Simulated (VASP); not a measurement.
# ScSi2 (P6/mmm) in VASP: further runs

Runs on ScSi2. Level: PBE. Tasks: single point, relaxation of cell and atoms.

Everything below comes from runs of VASP 6.6.1. Logs are shortened: lines on timing, memory, paths and dates and some standing lists are left out, and cuts for length are marked.

## 1. The cell of the first run

It takes space group P6/mmm (No. 191, hexagonal). The conventional cell has a = 4.039 Å, b = 4.039 Å, c = 3.603 Å, α = 90.00°, β = 90.00°, γ = 120.00°. Sc (site symmetry 6/mmm) has 12 Si at 2.95 Å and 8 Sc at 3.60 to 4.04 Å within 4.1 Å. Si (site symmetry -6m2) has 3 Si at 2.33 Å and 6 Sc at 2.95 Å within 3.1 Å.

## 2. Single point, PBE

INCAR

```
SYSTEM = ScSi2
ALGO = Normal
EDIFF = 1E-6
ENCUT = 500
GGA = PE
GGA_COMPAT = .False.
ISIF = 2
ISMEAR = 0
LASPH = .True.
LCHARG = .False.
LREAL = .False.
LWAVE = .False.
NBANDS = 16
NELM = 120
PREC = Accurate
SIGMA = 0.1
```

KPOINTS

```
k-points
0
Gamma
  12 12 14
  0 0 0
```

POSCAR

```
ScSi2
1.0
    4.0385282415      0.0000000000      0.0000000000
   -2.0192641207      3.4974680510      0.0000000000
    0.0000000000      0.0000000000      3.6030296988
Sc Si
1 2
Direct
    0.0000000000      0.0000000000      0.0000000000
    0.3333333333      0.6666666667      0.5000000000
    0.6666666667      0.3333333333      0.5000000000
```

Potentials or basis: VASP PAW PBE potentials, release 64 (Sc_sv, Si).

Started as:

```
$ cat potpaw_PBE.64/Sc_sv/POTCAR potpaw_PBE.64/Si/POTCAR > POTCAR
$ mpirun -np 1 vasp_std > vasp.out
```

OUTCAR:

```text
SYSTEM = ScSi2
   EDIFF = 1E-6
   ENCUT = 500
   GGA = PE
   ISIF = 2
   ISMEAR = 0
   LASPH = .True.
   LREAL = .False.
   NELM = 120
   PREC = Accurate

 ion  position               nearest neighbor table
   1  0.000  0.000  0.000-   2 2.95   3 2.95   2 2.95   3 2.95   2 2.95   2 2.95   3 2.95   3 2.95
                             3 2.95   3 2.95   2 2.95   2 2.95
   2  0.333  0.667  0.500-   3 2.33   3 2.33   3 2.33   1 2.95   1 2.95   1 2.95   1 2.95   1 2.95
                             1 2.95
   3  0.667  0.333  0.500-   2 2.33   2 2.33   2 2.33   1 2.95   1 2.95   1 2.95   1 2.95   1 2.95
                             1 2.95

  LATTYP: Found a hexagonal cell.
 ALAT       =     4.0385282415
 C/A-ratio  =     0.8921640467

  Lattice vectors:

 A1 = (   4.0385282415,   0.0000000000,   0.0000000000)
 A2 = (  -2.0192641207,   3.4974680510,   0.0000000000)
 A3 = (   0.0000000000,   0.0000000000,   3.6030296988)

Analysis of symmetry for initial positions (statically):
=====================================================================
 Subroutine PRICEL returns:
 Original cell was already a primitive cell.

 Routine SETGRP: Setting up the symmetry group for a
 hexagonal supercell.

 Subroutine GETGRP returns: Found 24 space group operations
 (whereof 24 operations were pure point group operations)
 out of a pool of 24 trial point group operations.

The static configuration has the point symmetry D_6h.

Analysis of symmetry for dynamics (positions and initial velocities):
=====================================================================
 Subroutine PRICEL returns:
 Original cell was already a primitive cell.

 Routine SETGRP: Setting up the symmetry group for a
 hexagonal supercell.

 Subroutine GETGRP returns: Found 24 space group operations
 (whereof 24 operations were pure point group operations)
 out of a pool of 24 trial point group operations.

The dynamic configuration has the point symmetry D_6h.

 Subroutine INISYM returns: Found 24 space group operations
 (whereof 24 operations are pure point group operations),
 and found     1 'primitive' translations

----------------------------------------------------------------------------------------

                                     Primitive cell

  volume of cell :      50.8914

  direct lattice vectors                    reciprocal lattice vectors
     4.038528241  0.000000000  0.000000000     0.247614958  0.142960563  0.000000000
    -2.019264121  3.497468051  0.000000000     0.000000000  0.285921125  0.000000000
     0.000000000  0.000000000  3.603029699     0.000000000  0.000000000  0.277544201

  length of vectors
     4.038528241  4.038528241  3.603029699     0.285921125  0.285921125  0.277544201

  position of ions in fractional coordinates (direct lattice)
     0.000000000  0.000000000  0.000000000
     0.333333333  0.666666667  0.500000000
     0.666666667  0.333333333  0.500000000

  ion indices of the primitive-cell ions
   primitive index   ion index
                 1           1
                 2           2
                 3           3

----------------------------------------------------------------------------------------

 KPOINTS: k-points

Automatic generation of k-mesh.
 Grid dimensions read from file:
 generate k-points for:   12   12   14

 Generating k-lattice:

  Cartesian coordinates                     Fractional coordinates (reciprocal lattice)
     0.020634580  0.011913380  0.000000000     0.083333333  0.000000000  0.000000000
     0.000000000  0.023826760  0.000000000     0.000000000  0.083333333  0.000000000
     0.000000000  0.000000000  0.019824586     0.000000000  0.000000000  0.071428571

  Length of vectors
     0.023826760  0.023826760  0.019824586

  Shift w.r.t. Gamma in fractional coordinates (k-lattice)
     0.000000000  0.000000000  0.000000000

 Subroutine IBZKPT returns following result:
 ===========================================

 Found    152 irreducible k-points:

 Following reciprocal coordinates:
            Coordinates               Weight
  0.000000  0.000000  0.000000      1.000000
  0.083333 -0.000000  0.000000      6.000000
  0.166667  0.000000  0.000000      6.000000
  0.250000  0.000000  0.000000      6.000000
  0.333333  0.000000  0.000000      6.000000
  0.416667 -0.000000  0.000000      6.000000
[... 16 lines left out ...]
  0.250000  0.000000  0.071429     12.000000
  0.333333  0.000000  0.071429     12.000000
 [... further k-points ...]
   k-points           NKPTS =    152   k-points in BZ     NKDIM =    152   number of bands    NBANDS=     16
   number of dos      NEDOS =    301   number of ions     NIONS =      3
   total plane-waves  NPLWV =  25200
   dimension x,y,z NGX =    30 NGY =   30 NGZ =   28
   dimension x,y,z NGXF=    60 NGYF=   60 NGZF=   56
   ions per type =               1   2
   NGX,Y,Z   is equivalent  to a cutoff of  12.35, 12.35, 12.92 a.u.
   NGXF,Y,Z  is equivalent  to a cutoff of  24.70, 24.70, 25.84 a.u.
 SYSTEM =  ScSi2
   PREC   = accura    normal or accurate (medium, high low for compatibility)
   ISTART =      0    job   : 0-new  1-cont  2-samecut
   ICHARG =      2    charge: 1-file 2-atom 10-const
   ISPIN  =      1    spin polarized calculation?
   LNONCOLLINEAR =      F non collinear calculations
   LSORBIT =      F    spin-orbit coupling
   LASPH  =      T    aspherical Exc in radial PAW
   ENCUT  =  500.0 eV  36.75 Ry    6.06 a.u.   7.36  7.36  6.57*2*pi/ulx,y,z
   NELM   =    120;   NELMIN=  2; NELMDL= -5     # of ELM steps
   EDIFF  = 0.1E-05   stopping-criterion for ELM
   LREAL  =      F    real-space projection
[... 7 lines left out ...]
   TEBEG  =    0.0;   TEEND  =   0.0 temperature during run
   PSTRESS=    0.0 pullay stress
   NELECT =      19.0000    total number of electrons
   NUPDOWN=      -1.0000    fix difference up-down
   EMIN   =  10.00;   EMAX   =-10.00  energy-range for DOS
   EFERMI =   0.00;   METHOD = LEGACY
   ISMEAR =     0;   SIGMA  =   0.10  broadening in eV -4-tet -1-fermi 0-gaus
   EFERMI_NEDOS =   21; number of points for ismear=-14 and -15
   IALGO  =     38    algorithm
   IMIX   =      4    mixing-type and parameters
     AMIX     =   0.40;   BMIX     =  1.00
     AMIX_MAG =   1.60;   BMIX_MAG =  1.00
  volume/ion in A,a.u.               =      16.96       114.48
  Fermi-wavevector in a.u.,A,eV,Ry     =   1.178812  2.227631 18.906617  1.389597
  Thomas-Fermi vector in A             =   2.315134
   LORBIT       =      0    0 simple, 1 ext, 2 COOP (PROOUT), +10 PAW based schemes
   GGA     = PE    functional components
   LHFCALC =     F    Hartree Fock is set to
   AEXX    =    0.0000 exact exchange contribution
   IVDW    =     0    specifies the selected vdW correction
   LEPSILON=     F    determine dielectric tensor
   LRPA    =     F    only Hartree local field effects (RPA)
 non-spin polarized calculation
 Gauss-broadening in eV      SIGMA  =   0.10
  energy-cutoff  :      500.00
  volume of cell :       50.89
 maximum number of plane-waves:      1315
 NGX is ok and might be reduce to    30

 number of electron      18.9999998 magnetization

 Free energy of the ion-electron system (eV)
  ---------------------------------------------------
  ext. energy  EPLUGINS =         0.00000000
  ---------------------------------------------------
  free energy    TOTEN  =       -18.22301364 eV

  energy without entropy =      -18.21676502  energy(sigma->0) =      -18.21988933

 E-fermi :   7.8497     XC(G=0): -10.7587

 val. band max:        7.8472294423   @ k =   0.2500   0.1667   0.2143
 cond. band min:       7.8597853493   @ k =   0.1667   0.1667   0.4286
 fundamental gap:      0.0125559070
 Fermi energy:         7.8496935732

 k-point     1 :       0.0000    0.0000    0.0000
  band No.  band energies     occupation
      1     -41.9374      2.00000
      2     -20.5969      2.00000
      3     -20.5969      2.00000
      4     -20.5267      2.00000
      5      -4.6983      2.00000
      6       4.1994      2.00000
[... 8 lines left out ...]
     15      10.8415      0.00000
     16      10.8415      0.00000

 k-point     2 :       0.0833   -0.0000    0.0000
  band No.  band energies     occupation
      1     -41.9372      2.00000
      2     -20.6001      2.00000
      3     -20.5976      2.00000
      4     -20.5263      2.00000
      5      -4.6159      2.00000
      6       3.5916      2.00000
[... 8 lines left out ...]
     15      10.9136      0.00000
     16      10.9933      0.00000

 k-point     3 :       0.1667    0.0000    0.0000
  band No.  band energies     occupation
      1     -41.9367      2.00000
      2     -20.6088      2.00000
      3     -20.5996      2.00000
      4     -20.5253      2.00000
      5      -4.3715      2.00000
      6       2.4933      2.00000
[... 8 lines left out ...]
     15      10.9645      0.00000
     16      11.4481      0.00000

 k-point     4 :       0.2500    0.0000    0.0000
  band No.  band energies     occupation
      1     -41.9360      2.00000
      2     -20.6207      2.00000
      3     -20.6024      2.00000
      4     -20.5239      2.00000
      5      -3.9733      2.00000
      6       1.3526      2.00000
[... 8 lines left out ...]
     15      11.0574      0.00000
     16      12.1954      0.00000

 k-point     5 :       0.3333    0.0000    0.0000
  band No.  band energies     occupation
      1     -41.9353      2.00000
      2     -20.6325      2.00000
      3     -20.6051      2.00000
      4     -20.5224      2.00000
      5      -3.4389      2.00000
      6       0.2695      2.00000
[... 8 lines left out ...]
     15      12.0684      0.00000
     16      12.4150      0.00000

 k-point     6 :       0.4167   -0.0000    0.0000
  band No.  band energies     occupation
      1     -41.9348      2.00000
      2     -20.6411      2.00000
      3     -20.6071      2.00000
      4     -20.5214      2.00000
      5      -2.8161      2.00000
      6      -0.6871      2.00000
[... 8 lines left out ...]
     15      11.8353      0.00000
     16      12.7408      0.00000

 k-point     7 :       0.5000    0.0000    0.0000
  band No.  band energies     occupation
      1     -41.9347      2.00000
      2     -20.6442      2.00000
      3     -20.6078      2.00000
      4     -20.5210      2.00000
      5      -2.3960      2.00000
      6      -1.2190      2.00000
[... 8 lines left out ...]
     15      11.4646      0.00000
     16      12.8797      0.00000

 k-point     8 :       0.0833    0.0833    0.0000
  band No.  band energies     occupation
      1     -41.9369      2.00000
      2     -20.6058      2.00000
      3     -20.5991      2.00000
      4     -20.5256      2.00000
      5      -4.4525      2.00000
      6       2.8278      2.00000
[... 8 lines left out ...]
     15      11.0587      0.00000
     16      11.1919      0.00000

 k-point     9 :       0.1667    0.0833    0.0000
  band No.  band energies     occupation
      1     -41.9363      2.00000
      2     -20.6157      2.00000
      3     -20.6019      2.00000
      4     -20.5244      2.00000
      5      -4.1311      2.00000
      6       1.8168      2.00000
[... 8 lines left out ...]
     15      11.0803      0.00000
     16      11.8017      0.00000
[... 172 lines left out ...]
 k-point    19 :       0.3333    0.3333    0.0000
  band No.  band energies     occupation
      1     -41.9343      2.00000
      2     -20.6297      2.00000
      3     -20.6297      2.00000
      4     -20.5203      2.00000
      5      -1.5331      2.00000
      6      -1.5331      2.00000
[... 8 lines left out ...]
     15      12.5131      0.00000
     16      13.1603      0.00000

 k-point    20 :       0.0000    0.0000    0.0714
  band No.  band energies     occupation
      1     -41.9371      2.00000
      2     -20.5964      2.00000
      3     -20.5964      2.00000
      4     -20.5318      2.00000
      5      -4.6525      2.00000
      6       4.2404      2.00000
[... 8 lines left out ...]
     15      10.7040      0.00000
     16      10.7040      0.00000

 k-point    21 :       0.0833   -0.0000    0.0714
  band No.  band energies     occupation
      1     -41.9369      2.00000
      2     -20.5995      2.00000
      3     -20.5971      2.00000
      4     -20.5314      2.00000
      5      -4.5708      2.00000
      6       3.6306      2.00000
[... 8 lines left out ...]
     15      10.7582      0.00000
     16      10.8687      0.00000

 k-point    22 :       0.1667    0.0000    0.0714
  band No.  band energies     occupation
      1     -41.9364      2.00000
      2     -20.6082      2.00000
      3     -20.5991      2.00000
      4     -20.5303      2.00000
      5      -4.3283      2.00000
      6       2.5291      2.00000
[... 8 lines left out ...]
     15      10.8040      0.00000
     16      11.3468      0.00000

 k-point    23 :       0.2500    0.0000    0.0714
  band No.  band energies     occupation
      1     -41.9357      2.00000
      2     -20.6200      2.00000
      3     -20.6018      2.00000
      4     -20.5288      2.00000
      5      -3.9333      2.00000
      6       1.3865      2.00000
[... 8 lines left out ...]
     15      11.0864      0.00000
     16      12.1152      0.00000

 k-point    24 :       0.3333    0.0000    0.0714
  band No.  band energies     occupation
      1     -41.9350      2.00000
      2     -20.6317      2.00000
      3     -20.6045      2.00000
      4     -20.5272      2.00000
      5      -3.4034      2.00000
      6       0.3039      2.00000
[... 8 lines left out ...]
     15      11.9047      0.00000
     16      12.3111      0.00000

 [... further k-points ...]
[... 5 lines left out ...]
  --------------------------------------------------------------------------------------
  -------------------------------------------------------------------------------------
  Total       -0.0100984     -0.0100984      0.0381284     -0.0000000      0.0000000     -0.0000000
  in kB       -0.3179198     -0.3179198      1.2003687     -0.0000000      0.0000000     -0.0000000
  external PRESSURE =       0.1881763 kB  Pullay stress =       0.0000000 kB

 VOLUME and BASIS-vectors are now :
 -----------------------------------------------------------------------------
  energy-cutoff  :      500.00
  volume of cell :       50.89
      direct lattice vectors                 reciprocal lattice vectors
     4.038528241  0.000000000  0.000000000     0.247614958  0.142960563  0.000000000
    -2.019264121  3.497468051  0.000000000     0.000000000  0.285921125  0.000000000
     0.000000000  0.000000000  3.603029699     0.000000000  0.000000000  0.277544201

 POSITION                                       TOTAL-FORCE (eV/Angst)
 -----------------------------------------------------------------------------------
      0.00000      0.00000      0.00000         0.000000      0.000000     -0.000000
     -0.00000      2.33165      1.80151         0.000000      0.000000     -0.000000
      2.01926      1.16582      1.80151        -0.000000      0.000000      0.000000
 -----------------------------------------------------------------------------------
    total drift:                                0.000000     -0.000000      0.000000

  FREE ENERGIE OF THE ION-ELECTRON SYSTEM (eV)
  ---------------------------------------------------
  free  energy   TOTEN  =       -18.2230136407 eV

  energy  without entropy=      -18.2167650232  energy(sigma->0) =      -18.21988933
```

Run time: 3.2 min. Hardware: 1 thread of Intel Xeon 8259CL, shared host; peak memory 0.25 GiB.

Results:

```
Free energy            : -18.2230 eV
Pressure               : 0.0 GPa
Band gap on the k mesh : zero (an odd number of electrons rules out a gap without spin polarisation)
```

Caveat: an odd number of electrons without spin polarisation forces a metal; a magnetic or distorted state may lie lower.

## 3. Single point, PBE

INCAR

```
PREC = Accurate
ENCUT = 500
EDIFF = 1E-6
ISMEAR = 0
SIGMA = 0.1
LREAL = False
LASPH = True
NELM = 120
ALGO = Normal
ISIF = 2
LWAVE = False
LCHARG = False
GGA = PE
NBANDS = 16
GGA_COMPAT = False
```

KPOINTS

```
regular mesh
0
Gamma
  12 12 14
```

POSCAR is that of step 2.

Potentials or basis: VASP PAW PBE potentials, release 64 (Sc_sv, Si).

Started as:

```
$ cat potpaw_PBE.64/Sc_sv/POTCAR potpaw_PBE.64/Si/POTCAR > POTCAR
$ mpirun -np 1 vasp_std > vasp.out
```

It took 3.4 min on 1 thread of Intel Xeon 8259CL, shared host; peak memory 0.25 GiB.

It converged, with:

| Property | Result |
| --- | --- |
| Free energy | -18.2230 eV |
| Pressure | 0.0 GPa |
| Band gap on the k mesh | zero (an odd number of electrons rules out a gap without spin polarisation) |

Stress tensor (GPa, compression positive):
```
-0.03  0.00  0.00
 0.00 -0.03  0.00
 0.00  0.00  0.12
```

Levels at points of the mesh, in eV from the Fermi level:
| k point | band 6 | band 7 | band 8 | band 9 | band 10 | band 11 | band 12 | band 13 |
| --- | --- | --- | --- | --- | --- | --- | --- | --- |
| (0.00, 0.00, 0.00) | -3.65 | -3.65 | -1.53 | -1.29 | -1.13 | 0.63 | 0.63 | 1.70 |
| (0.50, 0.00, 0.00) | -9.07 | -4.30 | -2.76 | -1.56 | 1.22 | 1.60 | 1.80 | 1.87 |
| (0.00, 0.00, 0.50) | -6.51 | -2.41 | -2.41 | -1.37 | -1.37 | 0.20 | 0.20 | 0.36 |
| (0.50, 0.00, 0.50) | -7.81 | -4.49 | -4.09 | -3.55 | -0.43 | 2.06 | 2.28 | 2.95 |

Caveat: an odd number of electrons without spin polarisation forces a metal; a magnetic or distorted state may lie lower.

## 4. Relaxation of cell and atoms, PBE

INCAR

```
SYSTEM = ScSi2
ALGO     = Normal         ! electronic algorithm
EDIFF    = 1E-7           ! SCF threshold, eV
EDIFFG   = -0.01          ! ionic threshold
ENCUT    = 500            ! plane-wave cutoff, eV
GGA      = PE             ! functional
GGA_COMPAT= .FALSE.      
IBRION   = 2              ! ionic algorithm
ISIF     = 3              ! what is computed and relaxed
ISMEAR   = 0              ! smearing method
LASPH    = .TRUE.         ! aspherical terms in the spheres
LCHARG   = .FALSE.        ! write CHGCAR
LREAL    = .FALSE.        ! projectors in reciprocal space
LWAVE    = .FALSE.        ! write WAVECAR
NELM     = 120            ! most SCF steps
NELMIN   = 4            
NSW      = 100            ! ionic steps
PREC     = Accurate       ! precision mode
SIGMA    = 0.1            ! smearing width, eV
```

KPOINTS

```
k-points
0
G
  12 12 14
  0 0 0
```

POSCAR

```
ScSi2
1.0
    4.0358943582      0.0000000000      0.0000000000
   -2.0179471791      3.4951870412      0.0000000000
    0.0000000000      0.0000000000      3.6029219115
Sc Si
1 2
Direct
    0.0000000000      0.0000000000      0.0000000000
    0.3333333333      0.6666666667      0.5000000000
    0.6666666667      0.3333333333      0.5000000000
```

Started as:

```
$ cat potpaw_PBE.64/Sc_sv/POTCAR potpaw_PBE.64/Si/POTCAR > POTCAR
$ mpirun -np 1 vasp_std > vasp.out
```

Run time: 5.3 min. Hardware: 1 thread of Intel Xeon 8259CL, shared host; peak memory 0.25 GiB.

Results (log left out):

```
Free energy                           : -18.2230 eV
Relaxed volume                        : 16.97 Å³/atom
Relaxed cell                          : a = 4.038 Å, b = 4.038 Å, c = 3.605 Å, α = 90.00°, β = 90.00°, γ = 120.00°
Space group after relaxing (to 0.1 Å) : P6/mmm (No. 191)
Energy gained by relaxing             : 0.0 meV/atom
Ionic steps                           : 3
Pressure after relaxing               : 0.0 GPa
Band gap on the k mesh                : zero (an odd number of electrons rules out a gap without spin polarisation)
```

Final structure:
```
Sc Si
1.0
     4.03829    0.00000    0.00000
    -2.01914    3.49726    0.00000
     0.00000    0.00000    3.60536
Sc Si
1 2
Direct
  0.00000 0.00000 0.00000
  0.33333 0.66667 0.50000
  0.66667 0.33333 0.50000
```

Levels at points of the mesh, in eV from the Fermi level:
```csv
k point,band 6,band 7,band 8,band 9,band 10,band 11,band 12,band 13
"(0.00, 0.00, 0.00)",-3.65,-3.65,-1.54,-1.28,-1.13,0.64,0.64,1.70
"(0.50, 0.00, 0.00)",-9.07,-4.30,-2.76,-1.57,1.22,1.60,1.79,1.87
"(0.00, 0.00, 0.50)",-6.51,-2.41,-2.41,-1.37,-1.37,0.20,0.20,0.36
"(0.50, 0.00, 0.50)",-7.81,-4.49,-4.09,-3.55,-0.43,2.06,2.28,2.95
```

Caveat: an odd number of electrons without spin polarisation forces a metal; a magnetic or distorted state may lie lower.
